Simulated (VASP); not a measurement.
# Gd (Im-3m) in VASP: a series of runs, part 2 of 2

VASP 6.6.1. Earlier steps stand in the parts before.

## 3. Relaxation of cell and atoms, PBE, collinear spin, ferromagnetic start, target pressure 70 GPa, at which the enthalpy is minimised

This run uses another cell than the first one, of 16.45 Å³/atom.

INCAR reads:

```
SYSTEM = Gd
ALGO = Normal
EDIFF = 1E-7
EDIFFG = -0.005
ENCUT = 600
GGA = PE
IBRION = 2
ISIF = 3
ISMEAR = -1
ISPIN = 2
LASPH = .True.
LCHARG = .False.
LMAXMIX = 6
LORBIT = 11
LREAL = .False.
LWAVE = .False.
MAGMOM = 7
NELM = 150
NSW = 32
PREC = Accurate
PSTRESS = 700.0
SIGMA = 0.05
```

KPOINTS reads:

```
k-points
0
Gamma
  17 17 17
  0 0 0
```

POSCAR reads:

```
Gd
1.0
   -1.6021416304      1.6021416304      1.6021416304
    1.6021416304     -1.6021416304      1.6021416304
    1.6021416304      1.6021416304     -1.6021416304
Gd
1
Direct
    0.0000000000      0.0000000000      0.0000000000
```

Potentials or basis: VASP PAW PBE potentials, release 64 (Gd).

The run is started by

```console
> cat potpaw_PBE.64/Gd/POTCAR > POTCAR
> mpirun -np 1 vasp_std > vasp.out
```

OUTCAR:

```text
SYSTEM = Gd
   EDIFF = 1E-7
   EDIFFG = -0.005
   ENCUT = 600
   GGA = PE
   IBRION = 2
   ISIF = 3
   ISMEAR = -1
   ISPIN = 2
   LASPH = .True.
   LORBIT = 11
   LREAL = .False.
   NELM = 150
   NSW = 32
   PREC = Accurate
   PSTRESS = 700.0

 ion  position               nearest neighbor table
   1  0.000  0.000  0.000-

  LATTYP: Found a body centered cubic cell.
 ALAT       =     3.2042832608

  Lattice vectors:

 A1 = (  -1.6021416304,   1.6021416304,   1.6021416304)
 A2 = (   1.6021416304,  -1.6021416304,   1.6021416304)
 A3 = (   1.6021416304,   1.6021416304,  -1.6021416304)

Analysis of symmetry for initial positions (statically):
=====================================================================
 Subroutine PRICEL returns:
 Original cell was already a primitive cell.

 Routine SETGRP: Setting up the symmetry group for a
 body centered cubic supercell.

 Subroutine GETGRP returns: Found 48 space group operations
 (whereof 48 operations were pure point group operations)
 out of a pool of 48 trial point group operations.

The static configuration has the point symmetry O_h .

Analysis of symmetry for dynamics (positions and initial velocities):
=====================================================================
[... 174 lines left out ...]
  FORCE on cell =-STRESS in cart. coord.  units (eV):
  Direction    XX          YY          ZZ          XY          YZ          ZX
  --------------------------------------------------------------------------------------
  -------------------------------------------------------------------------------------
  Total        7.3152778      7.3152778      7.3152778      0.0000000      0.0000000     -0.0000000
  in kB      712.4898773    712.4898773    712.4898773      0.0000000      0.0000000     -0.0000000
  external PRESSURE =      12.4898773 kB  Pullay stress =     700.0000000 kB
[... 61 lines left out ...]
--------------------------------------- Ionic step        3  -------------------------------------------

 number of electron      17.9999997 magnetization       7.2129437

 Free energy of the ion-electron system (eV)
  ---------------------------------------------------
  ext. energy  EPLUGINS =         0.00000000
  ---------------------------------------------------
  free energy    TOTEN  =        -9.38734048 eV

  energy without entropy =       -9.36961088  energy(sigma->0) =       -9.37847568

 E-fermi :   7.0120     XC(G=0): -13.5853

 val. band max:        7.0043888572   @ k =   0.1765   0.1765   0.0588
 cond. band min:       7.0127472174   @ k =  -0.3529   0.4706   0.0588
 fundamental gap:      0.0083583602
 Fermi energy:         7.0120280250

 spin component 1

 k-point     1 :       0.0000    0.0000    0.0000
  band No.  band energies     occupation
      1     -38.0526      1.00000
      2     -12.8571      1.00000
      3     -12.8571      1.00000
      4     -12.8571      1.00000
      5       2.6681      1.00000
      6       2.8930      1.00000
[... 459 lines left out ...]
      6       3.0466      1.00000
[... 9 lines left out ...]
     16      14.7959      0.00000
     17      15.7492      0.00000

 [... further k-points ...]

 spin component 2

 k-point     1 :       0.0000    0.0000    0.0000
  band No.  band energies     occupation
      1     -35.0647      1.00000
      2     -10.3859      1.00000
      3     -10.3859      1.00000
      4     -10.3859      1.00000
      5       3.9244      1.00000
      6       7.7082      0.00000
[... 503 lines left out ...]
  energy  without entropy=       -9.3696108810  energy(sigma->0) =       -9.37847568

  enthalpy is  TOTEN    =        -2.1496922072 eV   P V=        7.2376482724

 reached required accuracy - stopping structural energy minimisation

 total charge

# of ion       s       p       d       f       tot
--------------------------------------------------
    1        2.103   5.508   1.208   7.046  15.865

 magnetization (x)

# of ion       s       p       d       f       tot
--------------------------------------------------
    1        0.022  -0.037   0.221   6.644   6.850
```

OSZICAR:

```text
N       E                     dE             d eps       ncg     rms          rms(c)
DAV:   1     0.808942204147E+02    0.80894E+02   -0.69581E+03 13853   0.617E+03
DAV:   2     0.244017805109E+01   -0.78454E+02   -0.69670E+02 13778   0.361E+02
DAV:   3    -0.703063977917E+01   -0.94708E+01   -0.91575E+01 16802   0.105E+02
DAV:   4    -0.850117586132E+01   -0.14705E+01   -0.14530E+01 20907   0.311E+01
[... 51 lines left out ...]
DAV:  12    -0.938734752603E+01   -0.39763E-05   -0.21547E-06 16995   0.273E-02    0.874E-01
DAV:  13    -0.938733990987E+01    0.76162E-05   -0.29165E-05 17230   0.141E-01    0.145E-02
DAV:  14    -0.938734059314E+01   -0.68327E-06   -0.22091E-06 18999   0.249E-02    0.808E-02
DAV:  15    -0.938734046889E+01    0.12425E-06   -0.19958E-07 13098   0.125E-02    0.255E-02
DAV:  16    -0.938734047963E+01   -0.10747E-07   -0.10773E-07  8765   0.302E-03
   3 F= -.21496922E+01 E0= -.21408274E+01  d E =-.444530E-03  mag=     7.2129
```

CONTCAR:

```text
Gd
   1.00000000000000
    -1.6058932586316050    1.6058932586316050    1.6058932586316050
     1.6058932586316050   -1.6058932586316050    1.6058932586316050
     1.6058932586316050    1.6058932586316050   -1.6058932586316050
  Gd
     1
Direct
     0.0000000000000000    0.0000000000000000    0.0000000000000000

  0.00000000E+00  0.00000000E+00  0.00000000E+00
```

Run time: 11 min. Hardware: 1 thread of Oxide Virtual Turin-like, shared host; peak memory 0.21 GiB.

What came out:

```
Free energy                                                : -9.3873 eV
Relaxed volume                                             : 16.57 Å³/atom
Relaxed cell                                               : a = 2.781 Å, b = 2.781 Å, c = 2.781 Å, α = 109.47°, β = 109.47°, γ = 109.47°
Space group after relaxing (to 0.1 Å)                      : Im-3m (No. 229)
Energy change on relaxing (the run minimises the enthalpy) : -51.1 meV/atom
Ionic steps                                                : 3
Pressure after relaxing                                    : 70.0 GPa
Net moment                                                 : 7.21 μB per cell
Site moments                                               : Gd +6.85 μB
Valence electrons inside the program's atomic spheres      : Gd 15.87
```

Step by step:
| step | energy change (eV) | largest force (eV/Å) | pressure (GPa) | volume (Å³) |
| --- | --- | --- | --- | --- |
| 1 | 0.0000 | 0.0000 | 71.25 | 16.45 |
| 2 | -0.1335 | 0.0000 | 67.99 | 16.76 |
| 3 | -0.0511 | 0.0000 | 70.03 | 16.57 |

Final structure:
```cif
data_structure
_symmetry_space_group_name_H-M 'P 1'
_symmetry_Int_Tables_number 1
_cell_length_a 2.7815
_cell_length_b 2.7815
_cell_length_c 2.7815
_cell_angle_alpha 109.471
_cell_angle_beta 109.471
_cell_angle_gamma 109.471
_cell_volume 16.57
loop_
_atom_site_label
_atom_site_type_symbol
_atom_site_fract_x
_atom_site_fract_y
_atom_site_fract_z
_atom_site_occupancy
Gd1 Gd 0.00000 0.00000 0.00000 1
```

Caveat: the cell is relaxed towards a set pressure, so the run minimises the enthalpy, not the energy; spin-orbit coupling is left out, which moves the levels of the heavy elements; semilocal functionals describe open f shells poorly, which spoils levels, moments and volumes. The state reached can hang on the start; a lower one may exist.
